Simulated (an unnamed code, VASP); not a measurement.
# Two plane-wave programs on Ga3Sb

```xyz
4
Lattice="-2.1663 2.2355 4.7838 2.1768 -2.1594 4.7541 2.1316 2.1248 -4.7493" Properties=species:S:1:pos:R:3 pbc="T T T"
Ga   -0.0140    2.1400    2.3726
Ga    2.1651    0.1486    2.3359
Ga    0.0576    0.1706    4.7131
Sb    0.0509   -0.0711    0.0805
```

Change from the starting cell: kmesh displaced: [1, 1, 1] Gamma-centred.

Alike in both runs: task single point; functional PBEsol; k mesh 1 × 1 × 1; occupations gaussian, width 0.1 eV; no spin polarisation.

|  | VASP | unnamed code |
| --- | --- | --- |
| version | VASP 6.6.1 | unnamed code |
| potentials or method | VASP PAW PBE potentials, release 64 (Ga_d, Sb), cutoff 520 eV | scalar-relativistic, plane waves, PAW |
| valence electrons in the cell | 44 | 54 |

The unnamed code gave:

* gap on the k mesh at the Fermi level (eV): 0.17
* least direct gap on the mesh (eV): 0.17
* pressure (GPa): 23.9
* traceless stress, the component that is largest in VASP (GPa): 13.84
* rms of the force components (eV/Å): 1.439

Which values does VASP return?

gap on the k mesh at the Fermi level (eV): 0.17; least direct gap on the mesh (eV): 0.17; pressure (GPa): 24.2; traceless stress, the component that is largest in VASP (GPa): 13.90; rms of the force components (eV/Å): 1.425.

VASP's potentials were made for PBE, not for PBEsol. Atom by atom the forces differ by 0.017 eV/Å (rms over components). VASP's potentials hold 44 valence electrons a cell and the unnamed code's 54, so a difference there can come from the potentials and not from the codes.

The k mesh is coarse, so the values compare programs but aren't converged. Spin-orbit coupling is off throughout.

Cost of the runs:

- unnamed code: 1.4 s of wall time on 1 thread of an Intel Xeon Platinum 8488C (Sapphire Rapids), started by `dft run input.yaml --threads 1 --pin off --max-ram 2560MiB --backend cpu --events-out ev --progress --plain --runs-dir out`.

Each run was timed once on a host shared with other jobs, which can slow it. A run may also have computed things that aren't shown. The unnamed code was a development build.
